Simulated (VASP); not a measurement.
# TiO (P-6m2) in VASP: notebook

Runs on TiO. Level: LDA+U. Tasks: single point.

Program: VASP 6.6.1. These are calculated values, not measurements. Logs are shortened: lines on timing, memory, paths and dates and some standing lists are left out, and cuts for length are marked.

### Step 1. The cell of the first run

It takes space group P-6m2 (No. 187, hexagonal). Conventional cell: a = 3.009 Å, b = 3.009 Å, c = 2.937 Å, α = 90.00°, β = 90.00°, γ = 120.00°. Ti (site symmetry -6m2) has 6 O at 2.27 Å and 8 Ti at 2.94 to 3.01 Å within 3.1 Å. Within 3.1 Å of O (site symmetry -6m2) lie 6 Ti at 2.27 Å and 8 O at 2.94 to 3.01 Å.

### Step 2. Single point, LDA+U, collinear spin

File INCAR:

```
PREC = Accurate ; ENCUT = 600
EDIFF = 1E-6 ; ISMEAR = 0
SIGMA = 0.05 ; LREAL = False
LASPH = True ; NELM = 200
ALGO = Normal ; ISIF = 2
LWAVE = False ; LCHARG = True
ISPIN = 2 ; MAGMOM = 1.47 0.03
LORBIT = 11 ; NUPDOWN = 2.0
LMAXMIX = 4 ; LDAU = True
LDAUTYPE = 2 ; LDAUL = 2 -1
LDAUU = 1 0 ; LDAUJ = 0 0
LDAUPRINT = 1 ; GGA = CA
LELF = True ; LVHAR = True
NBANDS = 20 ; GGA_COMPAT = False
```

File KPOINTS:

```
regular mesh
0
Gamma
  7 7 6
```

File POSCAR:

```
TiO
1.0
    3.0094341500      0.0000000000      0.0000000000
   -1.5047170800      2.6062464300      0.0000000000
    0.0000000000      0.0000000000      2.9370586300
Ti O
1 1
Direct
    0.0000000000      0.0000000000      0.0000000000
    0.6666666667      0.3333333333      0.5000000000
```

Potentials or basis: VASP PAW LDA potentials, release 64 (Ti_sv, O).

On the command line:

```console
$ cat potpaw_LDA.64/Ti_sv/POTCAR potpaw_LDA.64/O/POTCAR > POTCAR
$ mpirun -np 1 vasp_std > vasp.out
```

OUTCAR:

```text
PREC = Accurate
   ENCUT = 600
   EDIFF = 1E-6
   ISMEAR = 0
   LREAL = False
   LASPH = True
   NELM = 200
   ISIF = 2
   ISPIN = 2
   LORBIT = 11
   NUPDOWN = 2.0
   GGA = CA

 ion  position               nearest neighbor table
   1  0.000  0.000  0.000-   2 2.27   2 2.27   2 2.27   2 2.27   2 2.27   2 2.27
   2  0.667  0.333  0.500-   1 2.27   1 2.27   1 2.27   1 2.27   1 2.27   1 2.27

  LATTYP: Found a hexagonal cell.
 ALAT       =     3.0094341500
 C/A-ratio  =     0.9759504557

  Lattice vectors:

 A1 = (   3.0094341500,   0.0000000000,   0.0000000000)
 A2 = (  -1.5047170800,   2.6062464300,   0.0000000000)
 A3 = (   0.0000000000,   0.0000000000,   2.9370586300)

Analysis of symmetry for initial positions (statically):
=====================================================================
 Subroutine PRICEL returns:
 Original cell was already a primitive cell.

 Routine SETGRP: Setting up the symmetry group for a
 hexagonal supercell.

 Subroutine GETGRP returns: Found 12 space group operations
 (whereof 12 operations were pure point group operations)
 out of a pool of 24 trial point group operations.

The static configuration has the point symmetry D_3h.

Analysis of symmetry for dynamics (positions and initial velocities):
=====================================================================
 Subroutine PRICEL returns:
 Original cell was already a primitive cell.

 Routine SETGRP: Setting up the symmetry group for a
 hexagonal supercell.

 Subroutine GETGRP returns: Found 12 space group operations
 (whereof 12 operations were pure point group operations)
 out of a pool of 24 trial point group operations.

The dynamic configuration has the point symmetry D_3h.

Analysis of structural, dynamic, and magnetic symmetry:
=====================================================================
 Subroutine PRICEL returns:
 Original cell was already a primitive cell.

 Routine SETGRP: Setting up the symmetry group for a
 hexagonal supercell.

 Subroutine GETGRP returns: Found 12 space group operations
 (whereof 12 operations were pure point group operations)
 out of a pool of 24 trial point group operations.

The overall configuration has the point symmetry D_3h.

 Subroutine INISYM returns: Found 12 space group operations
 (whereof 12 operations are pure point group operations),
 and found     1 'primitive' translations

----------------------------------------------------------------------------------------

                                     Primitive cell

  volume of cell :      23.0363

  direct lattice vectors                    reciprocal lattice vectors
     3.009434150  0.000000000  0.000000000     0.332288381  0.191846786  0.000000000
    -1.504717080  2.606246430  0.000000000     0.000000000  0.383693571  0.000000000
     0.000000000  0.000000000  2.937058630     0.000000000  0.000000000  0.340476690

  length of vectors
     3.009434150  3.009434157  2.937058630     0.383693572  0.383693571  0.340476690

  position of ions in fractional coordinates (direct lattice)
     0.000000000  0.000000000  0.000000000
     0.666666667  0.333333333  0.500000000

  ion indices of the primitive-cell ions
   primitive index   ion index
                 1           1
                 2           2

----------------------------------------------------------------------------------------

 KPOINTS: regular mesh

Automatic generation of k-mesh.
 Grid dimensions read from file:
 generate k-points for:    7    7    6

 Generating k-lattice:

  Cartesian coordinates                     Fractional coordinates (reciprocal lattice)
     0.047469769  0.027406684  0.000000000     0.142857143  0.000000000  0.000000000
     0.000000000  0.054813367  0.000000000     0.000000000  0.142857143  0.000000000
     0.000000000  0.000000000  0.056746115     0.000000000  0.000000000  0.166666667

  Length of vectors
     0.054813367  0.054813367  0.056746115

  Shift w.r.t. Gamma in fractional coordinates (k-lattice)
     0.000000000  0.000000000  0.000000000

 Subroutine IBZKPT returns following result:
 ===========================================

 Found     32 irreducible k-points:

 Following reciprocal coordinates:
            Coordinates               Weight
  0.000000  0.000000  0.000000      1.000000
  0.142857  0.000000  0.000000      6.000000
  0.285714  0.000000  0.000000      6.000000
  0.428571  0.000000  0.000000      6.000000
  0.142857  0.142857  0.000000      6.000000
  0.285714  0.142857  0.000000     12.000000
[... 16 lines left out ...]
  0.428571  0.142857  0.333333     12.000000
  0.285714  0.285714  0.333333     12.000000
 [... further k-points ...]
   k-points           NKPTS =     32   k-points in BZ     NKDIM =     32   number of bands    NBANDS=     20
   number of dos      NEDOS =    301   number of ions     NIONS =      2
   total plane-waves  NPLWV =  13824
   dimension x,y,z NGX =    24 NGY =   24 NGZ =   24
   dimension x,y,z NGXF=    48 NGYF=   48 NGZF=   48
   ions per type =               1   1
   NGX,Y,Z   is equivalent  to a cutoff of  13.26, 13.26, 13.58 a.u.
   NGXF,Y,Z  is equivalent  to a cutoff of  26.52, 26.52, 27.17 a.u.
 SYSTEM =  unknown system
   PREC   = accura    normal or accurate (medium, high low for compatibility)
   ISTART =      0    job   : 0-new  1-cont  2-samecut
   ICHARG =      2    charge: 1-file 2-atom 10-const
   ISPIN  =      2    spin polarized calculation?
   LNONCOLLINEAR =      F non collinear calculations
   LSORBIT =      F    spin-orbit coupling
   LASPH  =      T    aspherical Exc in radial PAW
   ENCUT  =  600.0 eV  44.10 Ry    6.64 a.u.   6.01  6.01  5.87*2*pi/ulx,y,z
   NELM   =    200;   NELMIN=  2; NELMDL= -5     # of ELM steps
   EDIFF  = 0.1E-05   stopping-criterion for ELM
   LREAL  =      F    real-space projection
   EDIFFG = 0.1E-04   stopping-criterion for IOM
   NSW    =      0    number of steps for IOM
   IBRION =     -1    ionic relax: 0-MD 1-quasi-New 2-CG
   NFREE  =      0    steps in history (QN), initial steepest desc. (CG)
   ISIF   =      2    stress and relaxation
   ISYM   =      2    0-nonsym 1-usesym 2-fastsym
   POTIM  = 0.5000    time-step for ionic-motion
   TEBEG  =    0.0;   TEEND  =   0.0 temperature during run
   PSTRESS=    0.0 pullay stress
   NELECT =      18.0000    total number of electrons
   NUPDOWN=       2.0000    fix difference up-down
   EMIN   =  10.00;   EMAX   =-10.00  energy-range for DOS
   EFERMI =   0.00;   METHOD = LEGACY
   ISMEAR =     0;   SIGMA  =   0.05  broadening in eV -4-tet -1-fermi 0-gaus
   EFERMI_NEDOS =   21; number of points for ismear=-14 and -15
   IALGO  =     38    algorithm
   IMIX   =      4    mixing-type and parameters
     AMIX     =   0.40;   BMIX     =  1.00
     AMIX_MAG =   1.60;   BMIX_MAG =  1.00
  volume/ion in A,a.u.               =      11.52        77.73
  Fermi-wavevector in a.u.,A,eV,Ry     =   1.507861  2.849444 30.934822  2.273645
  Thomas-Fermi vector in A             =   2.618391
   LORBIT       =     11    0 simple, 1 ext, 2 COOP (PROOUT), +10 PAW based schemes
 LDA+U is selected, type is set to LDAUTYPE =  2
   angular momentum for each species LDAUL =     2   -1
   U (eV)           for each species LDAUU =   1.0  0.0
   J (eV)           for each species LDAUJ =   0.0  0.0
   GGA     = CA    functional components
   LHFCALC =     F    Hartree Fock is set to
   AEXX    =    0.0000 exact exchange contribution
   IVDW    =     0    specifies the selected vdW correction
   LEPSILON=     F    determine dielectric tensor
   LRPA    =     F    only Hartree local field effects (RPA)
 spin polarized calculation
 Gauss-broadening in eV      SIGMA  =   0.05
  energy-cutoff  :      600.00
  volume of cell :       23.04
 maximum number of plane-waves:       790
   NGX = 13   NGY = 13   NGZ = 11

atom =   1  type =  1  l = 2

 onsite density matrix

spin component  1

  0.4643 -0.0000  0.0000  0.0000 -0.0000
 -0.0000  0.1648 -0.0000 -0.0000 -0.0000
  0.0000 -0.0000  0.5049  0.0000  0.0000
  0.0000 -0.0000  0.0000  0.1648 -0.0000
 -0.0000 -0.0000  0.0000 -0.0000  0.4643

spin component  2

  0.0349 -0.0000  0.0000  0.0000  0.0000
 -0.0000  0.0729  0.0000 -0.0000 -0.0000
  0.0000  0.0000  0.0251 -0.0000  0.0000
  0.0000 -0.0000 -0.0000  0.0729 -0.0000
  0.0000 -0.0000  0.0000 -0.0000  0.0349

 occupancies and eigenvectors

  o =  0.0251  v =  0.0000  0.0000  0.0000  0.0000  0.0000  0.0000  0.0000 -1.0000 -0.0000  0.0000      0.0000  0.0000  0.0000  0.0000  0.0000  0.0000  0.0000  0.0000  0.0000  0.0000
  o =  0.0349  v =  0.0000  0.0000  0.0000  0.0000  0.0000  0.9968  0.0000  0.0000 -0.0000 -0.0795      0.0000  0.0000  0.0000  0.0000  0.0000  0.0000  0.0000  0.0000  0.0000  0.0000
  o =  0.0349  v =  0.0000  0.0000  0.0000  0.0000  0.0000  0.0795  0.0000  0.0000 -0.0000  0.9968      0.0000  0.0000  0.0000  0.0000  0.0000  0.0000  0.0000  0.0000  0.0000  0.0000
  o =  0.0729  v =  0.0000  0.0000  0.0000  0.0000  0.0000  0.0000  0.3789 -0.0000  0.9255  0.0000      0.0000  0.0000  0.0000  0.0000  0.0000  0.0000  0.0000  0.0000  0.0000  0.0000
  o =  0.0729  v =  0.0000  0.0000  0.0000  0.0000  0.0000 -0.0000  0.9255 -0.0000 -0.3789  0.0000      0.0000  0.0000  0.0000  0.0000  0.0000  0.0000  0.0000  0.0000  0.0000  0.0000
  o =  0.1648  v = -0.0000  0.3789  0.0000  0.9255  0.0000  0.0000  0.0000  0.0000  0.0000  0.0000      0.0000  0.0000  0.0000  0.0000  0.0000  0.0000  0.0000  0.0000  0.0000  0.0000
  o =  0.1648  v = -0.0000 -0.9255 -0.0000  0.3789  0.0000  0.0000  0.0000  0.0000  0.0000  0.0000      0.0000  0.0000  0.0000  0.0000  0.0000  0.0000  0.0000  0.0000  0.0000  0.0000
  o =  0.4643  v =  0.9601  0.0000 -0.0000 -0.0000  0.2797  0.0000  0.0000  0.0000  0.0000  0.0000      0.0000  0.0000  0.0000  0.0000  0.0000  0.0000  0.0000  0.0000  0.0000  0.0000
  o =  0.4643  v =  0.2797 -0.0000  0.0000  0.0000 -0.9601  0.0000  0.0000  0.0000  0.0000  0.0000      0.0000  0.0000  0.0000  0.0000  0.0000  0.0000  0.0000  0.0000  0.0000  0.0000
  o =  0.5049  v = -0.0000  0.0000 -1.0000 -0.0000 -0.0000  0.0000  0.0000  0.0000  0.0000  0.0000      0.0000  0.0000  0.0000  0.0000  0.0000  0.0000  0.0000  0.0000  0.0000  0.0000

 number of electron      18.0000003 magnetization       1.9997999

 Free energy of the ion-electron system (eV)
  ---------------------------------------------------
  ext. energy  EPLUGINS =         0.00000000
  ---------------------------------------------------
  free energy    TOTEN  =       -17.21927149 eV

  energy without entropy =      -17.21493846  energy(sigma->0) =      -17.21710498

 E-fermi :   5.0222     XC(G=0): -12.2274

 val. band max:        9.8640452107   @ k =   0.2857   0.0000   0.1667
 cond. band min:       7.7515708963   @ k =   0.0000   0.0000   0.0000
 fundamental gap:     -2.1124743144
 Fermi energy:         9.8643971766

 spin component 1

 k-point     1 :       0.0000    0.0000    0.0000
  band No.  band energies     occupation
      1     -48.4950      1.00000
      2     -25.0620      1.00000
      3     -24.9125      1.00000
      4     -24.9125      1.00000
      5     -11.3513      1.00000
      6       3.9571      1.00000
[... 12 lines left out ...]
     19      27.4477      0.00000
[... 513 lines left out ...]
      4     -25.1098      1.00000
      5     -10.3226      1.00000
      6       1.8419      1.00000
[... 12 lines left out ...]
     19      29.8738      0.00000
     20      33.9896      0.00000

 [... further k-points ...]

 spin component 2

 k-point     1 :       0.0000    0.0000    0.0000
  band No.  band energies     occupation
      1     -47.1130      1.00000
      2     -23.8407      1.00000
      3     -23.4722      1.00000
      4     -23.4722      1.00000
      5     -11.1935      1.00000
      6       4.3196      1.00000
[... 12 lines left out ...]
     19      29.0264      0.00000
[... 513 lines left out ...]
      4     -23.6691      1.00000
      5     -10.2145      1.00000
      6       2.1825      1.00000
[... 12 lines left out ...]
     19      30.4612      0.00000
     20      34.9196      0.00000

 [... further k-points ...]

------------------------ aborting loop because EDIFF is reached ----------------------------------------

  FORCE on cell =-STRESS in cart. coord.  units (eV):
  Direction    XX          YY          ZZ          XY          YZ          ZX
  --------------------------------------------------------------------------------------
  -------------------------------------------------------------------------------------
  Total       -2.4362579     -2.4362579     -3.3382834      0.0000000      0.0000000      0.0000000
  in kB     -169.4419346   -169.4419352   -232.1778860      0.0000003      0.0000000      0.0000000
  external PRESSURE =    -190.3539186 kB  Pullay stress =       0.0000000 kB

 VOLUME and BASIS-vectors are now :
 -----------------------------------------------------------------------------
  energy-cutoff  :      600.00
  volume of cell :       23.04
      direct lattice vectors                 reciprocal lattice vectors
     3.009434150  0.000000000  0.000000000     0.332288381  0.191846786  0.000000000
    -1.504717080  2.606246430  0.000000000     0.000000000  0.383693571  0.000000000
     0.000000000  0.000000000  2.937058630     0.000000000  0.000000000  0.340476690

 POSITION                                       TOTAL-FORCE (eV/Angst)
 -----------------------------------------------------------------------------------
      0.00000      0.00000      0.00000         0.000000     -0.000000      0.000000
      1.50472      0.86875      1.46853        -0.000000      0.000000      0.000000
 -----------------------------------------------------------------------------------
    total drift:                               -0.000000      0.000000      0.000000

  FREE ENERGIE OF THE ION-ELECTRON SYSTEM (eV)
  ---------------------------------------------------
  free  energy   TOTEN  =       -17.2192714943 eV

  energy  without entropy=      -17.2149384585  energy(sigma->0) =      -17.21710498

 total charge

# of ion       s       p       d       tot
------------------------------------------
    1        2.133   6.096   1.982  10.211
    2        1.537   3.413   0.000   4.950
--------------------------------------------------
tot          3.670   9.509   1.982  15.161

 magnetization (x)

# of ion       s       p       d       tot
------------------------------------------
    1        0.023   0.035   1.512   1.570
    2        0.006   0.006   0.000   0.012
--------------------------------------------------
tot          0.029   0.040   1.512   1.582
```

Run time: 22 s. Hardware: 1 thread of Intel Xeon (Emerald Rapids), shared host; peak memory 0.15 GiB.

Results:

* Free energy: -17.2193 eV
* Pressure: -19.0 GPa
* Net moment: 2.00 μB per cell
* Site moments: Ti +1.57; O +0.01 μB
* Valence electrons inside the program's atomic spheres: Ti 10.21; O 4.95

Stress tensor (GPa, compression positive):
```
-16.94   0.00   0.00
  0.00 -16.94   0.00
  0.00   0.00 -23.22
```

Eigenvalues of the final occupation matrices:
```csv
site,spin,trace,eigenvalues
site 1 d,1,1.76,0.16 0.16 0.46 0.46 0.50
site 1 d,2,0.24,0.03 0.03 0.03 0.07 0.07
```

Caveat: the stress differs along the axes, from -23 to -17 GPa; the total moment is fixed, so each spin has its own Fermi level and the state may be an excited one.

### Step 3. Single point, LDA+U, collinear spin

File INCAR:

```
SYSTEM = TiO
PREC = Accurate
ENCUT = 600
EDIFF = 1E-6
ISMEAR = 0
SIGMA = 0.05
LREAL = .False.
LASPH = .True.
NELM = 200
ALGO = Normal
ISIF = 2
LWAVE = .False.
LCHARG = .True.
ISPIN = 2
MAGMOM = 1 0
LORBIT = 11
NUPDOWN = 1.0
LMAXMIX = 4
LDAU = .True.
LDAUTYPE = 2
LDAUL = 2 -1
LDAUU = 1 0
LDAUJ = 0 0
LDAUPRINT = 1
LELF = .True.
LVHAR = .True.
NBANDS = 20
GGA_COMPAT = .False.
```

File KPOINTS:

```
regular mesh
0
Gamma
  7 7 6
  0 0 0
```

POSCAR is that of step 2.

Potentials or basis: VASP PAW LDA potentials, release 64 (Ti_sv, O).

On the command line:

```console
$ cat potpaw_LDA.64/Ti_sv/POTCAR potpaw_LDA.64/O/POTCAR > POTCAR
$ mpirun -np 1 vasp_std > vasp.out
```

It took 30 s on 1 thread of Intel Xeon 8481C, shared host; peak memory 0.15 GiB.

The run converged. Its results:

- Free energy: -17.8640 eV
- Pressure: -30.8 GPa
- Net moment: 1.00 μB per cell
- Site moments: Ti +0.78; O +0.01 μB
- Valence electrons inside the program's atomic spheres: Ti 10.17; O 4.93

Stress tensor (GPa, compression positive):
```
-29.88   0.00   0.00
  0.00 -29.88   0.00
  0.00   0.00 -32.76
```

Eigenvalues of the final occupation matrices:
| site | spin | trace | eigenvalues |
| --- | --- | --- | --- |
| site 1 d | 1 | 1.36 | 0.12 0.12 0.37 0.38 0.38 |
| site 1 d | 2 | 0.60 | 0.08 0.08 0.10 0.10 0.23 |

Caveat: the cell stands under tension; the total moment is fixed, so each spin has its own Fermi level and the state may be an excited one.

### Step 4. Single point, LDA+U, collinear spin

File INCAR:

```
  ALGO = Normal
  EDIFF = 1E-6
  ENCUT = 600
  GGA_COMPAT = F
  ISIF = 2
  ISMEAR = 0
  ISPIN = 2
  LASPH = T
  LCHARG = T
  LDAU = T
  LDAUJ = 0 0
  LDAUL = 2 -1
  LDAUPRINT = 1
  LDAUTYPE = 2
  LDAUU = 1 0
  LELF = T
  LMAXMIX = 4
  LORBIT = 11
  LREAL = F
  LVHAR = T
  LWAVE = F
  MAGMOM = 1.11 0.02
  NBANDS = 20
  NELM = 200
  NUPDOWN = 1.5
  PREC = Accurate
  SIGMA = 0.05
```

File KPOINTS:

```
k-points
0
Gamma
  7 7 6
```

POSCAR is that of step 3.

On the command line:

```console
$ cat potpaw_LDA.64/Ti_sv/POTCAR potpaw_LDA.64/O/POTCAR > POTCAR
$ mpirun -np 1 vasp_std > vasp.out
```

Run time: 20 s. Hardware: 1 thread of Intel Xeon 8481C, shared host; peak memory 0.15 GiB.

It converged, with:

```yaml
Free_energy: -17.5777 eV
Pressure: -25.8 GPa
Net_moment: 1.50 μB per cell
Site_moments: Ti +1.18; O +0.01 μB
Valence_electrons_inside_the_program's_atomic_spheres: Ti 10.19; O 4.94
```

Stress tensor (GPa, compression positive):
```
-24.59   0.00   0.00
  0.00 -24.59   0.00
  0.00   0.00 -28.29
```

Eigenvalues of the final occupation matrices:
| site | spin | trace | eigenvalues |
| --- | --- | --- | --- |
| site 1 d | 1 | 1.56 | 0.14 0.14 0.42 0.43 0.43 |
| site 1 d | 2 | 0.42 | 0.06 0.06 0.08 0.08 0.15 |

Caveat: the cell stands under tension; the total moment is fixed, so each spin has its own Fermi level and the state may be an excited one.

### Step 5. The runs side by side

```csv
fixed moment (μB),pressure (GPa),moment (μB)
2.0,-19.0,2.00
1.0,-30.8,1.00
1.5,-25.8,1.50
```

Alike in all rows: task single point; level LDA+U; potentials or basis VASP PAW LDA potentials, release 64 (Ti_sv, O); spin collinear; Ti d U = 1.0 eV; cell as given; k mesh 7 × 7 × 6; cutoff (eV) 600; smearing gaussian 0.05 eV.

Caveats: the total moment is fixed, so each spin has its own Fermi level and the state may be an excited one; the cell stands under tension (at least some runs); the stress differs along the axes, from -23 to -17 GPa (at least some runs).

Absolute energies hang on the potentials; compare differences alone.
